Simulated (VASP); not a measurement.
Write the native input for VASP 6.6.1 that does the following.

- Task: relaxation of shape and atoms at fixed volume
- Functional: PBE
- Potentials or basis: VASP PAW PBE potentials, release 64 (Bi_d, Se)
- Cutoff: 600 eV
- k mesh: 8 × 8 × 8
- Occupations: gaussian, width 0.05 eV
- Spin: no spin polarisation
- Dipole correction: no
- Further INCAR settings: ALGO = Normal; EDIFF = 1e-06; IBRION = 2; EDIFFG = -0.01; NSW = 60; ISIF = 4

The structure of Bi2Se3 lies in POSCAR:

```
Bi2Se3
1.0
    2.0715000000      1.1959810826      9.5453333333
   -2.0715000000      1.1959810826      9.5453333333
    0.0000000000     -2.3919621653      9.5453333333
Bi Se
2 3
Direct
    0.4008000000      0.4008000000      0.4008000000
    0.5992000000      0.5992000000      0.5992000000
    0.0000000000      0.0000000000      0.0000000000
    0.2117000000      0.2117000000      0.2117000000
    0.7883000000      0.7883000000      0.7883000000
```

One way to write it, as run:

INCAR

```
PREC = Accurate ; ENCUT = 600
EDIFF = 1E-6 ; ISMEAR = 0
SIGMA = 0.05 ; LREAL = False
LASPH = True ; NELM = 100
ALGO = Normal ; ISIF = 4
LWAVE = False ; LCHARG = False
GGA = PE ; IBRION = 2
NSW = 60 ; EDIFFG = -0.01
```

KPOINTS

```
regular mesh
0
Gamma
  8 8 8
```

Potentials or basis: VASP PAW PBE potentials, release 64 (Bi_d, Se).

Run with:

```bash
$ cat potpaw_PBE.64/Bi_d/POTCAR potpaw_PBE.64/Se/POTCAR > POTCAR
$ mpirun -np 1 vasp_std > vasp.out
```

It gave:

* Energy gained by relaxing: 0.9 meV/atom
* Ionic steps: 6
* Pressure after relaxing: 2.1 GPa
* Largest force after relaxing: 0.007 eV/Å
* Band gap on the k mesh: 0.18 eV

Caveat: spin-orbit coupling is left out, which moves the levels of the heavy elements.

It took 85 min on 1 thread of AMD EPYC 7R43 64-Core Processor (Zen 3) (shared host), peak memory 1.1 GiB.
